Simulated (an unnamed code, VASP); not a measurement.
## In3Se in VASP and in the unnamed code

```
CELL_PARAMETERS angstrom
4.89797 0.00000 0.00000
0.00000 4.89797 0.00000
0.00000 0.00000 4.89797
ATOMIC_POSITIONS crystal
In 0.50000 0.50000 0.00000
In 0.50000 0.00000 0.50000
In 0.00000 0.50000 0.50000
Se 0.00000 0.00000 0.00000
```

Alike in both runs: task single point; functional PBE; k mesh 6 × 6 × 6; occupations fermi-dirac, width 0.05 eV; no spin polarisation.

|  | VASP | unnamed code |
| --- | --- | --- |
| version | VASP 6.6.1 | unnamed code |
| potentials or method | VASP PAW PBE potentials, release 64 (In_d, Se) | unnamed-code PAW |
| plane-wave cutoff (eV) | 520 | 420 |
| valence electrons in the cell | 45 | 55 |

|  | VASP | unnamed code | unnamed code less VASP |
| --- | --- | --- | --- |
| gap on the k mesh at the Fermi level (eV) | none | none | - |
| pressure (GPa) | -1.9 | -1.9 | 0.00 |

A gap of «none» marks a metal or a gap that the smearing closes. VASP's potentials hold 45 valence electrons a cell and the unnamed code's 55, so a difference there can come from the potentials and not from the codes.

Cost of the runs:

- unnamed code: 1.8 s of wall time on 2 threads of an AMD EPYC 7R43 (Zen 3), started by `dft run input.yaml --threads 2 --pin off --max-ram 5120MiB --backend cpu --events-out ev --progress --plain --runs-dir out`.

Each run was timed once on a host shared with other jobs, which can slow it. A run may also have computed things that aren't shown. The unnamed code was a development build.
